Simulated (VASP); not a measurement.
Write the native input for VASP 6.6.1 that does the following.

```
Task                   : single point
Functional             : LDA
Potentials or basis    : VASP PAW LDA potentials, release 64 (Mg)
Cutoff                 : 520 eV
k mesh                 : 18 × 18 × 18
Occupations            : gaussian, width 0.15 eV
Spin                   : no spin polarisation
Dipole correction      : no
Further INCAR settings : ALGO = Fast; EDIFF = 1e-06; NBANDS = 7
```

The structure of Mg lies in POSCAR:

```
Mg
1.0
   -1.8614027215      1.8614027215      1.8170836091
    1.8614027215     -1.8614027215      1.8170836091
    1.8614027215      1.8614027215     -1.8170836091
Mg
1
Direct
    0.0000000000      0.0000000000      0.0000000000
```

This cell differs from its parent crystal: strain +0.050 along x and y, +0.025 along z.

These files were run (other wordings do the same):

INCAR

```
PREC = Accurate
ENCUT = 520
EDIFF = 1E-6
ISMEAR = 0
SIGMA = 0.15
LREAL = F
LASPH = T
NELM = 60
ALGO = Fast
ISIF = 2
LWAVE = F
LCHARG = F
NBANDS = 7
```

KPOINTS

```
Automatic mesh
0
Gamma
  18 18 18
```

Potentials or basis: VASP PAW LDA potentials, release 64 (Mg).

Command:

```sh
$ cat potpaw_LDA.64/Mg/POTCAR > POTCAR
$ mpirun -np 1 vasp_std > vasp.out
```

It gave:

```yaml
Pressure: -4.6 GPa
Band_gap_on_the_k_mesh: zero (bands 1 and 2 overlap by 4.46 eV)
```

Caveat: the cell differs from its parent crystal (strain +0.050 along x and y, +0.025 along z); the cell stands under tension.

Run time: 26 s on 1 thread of Intel Xeon 8481C, with other jobs on the host, peak memory 0.2 GiB.
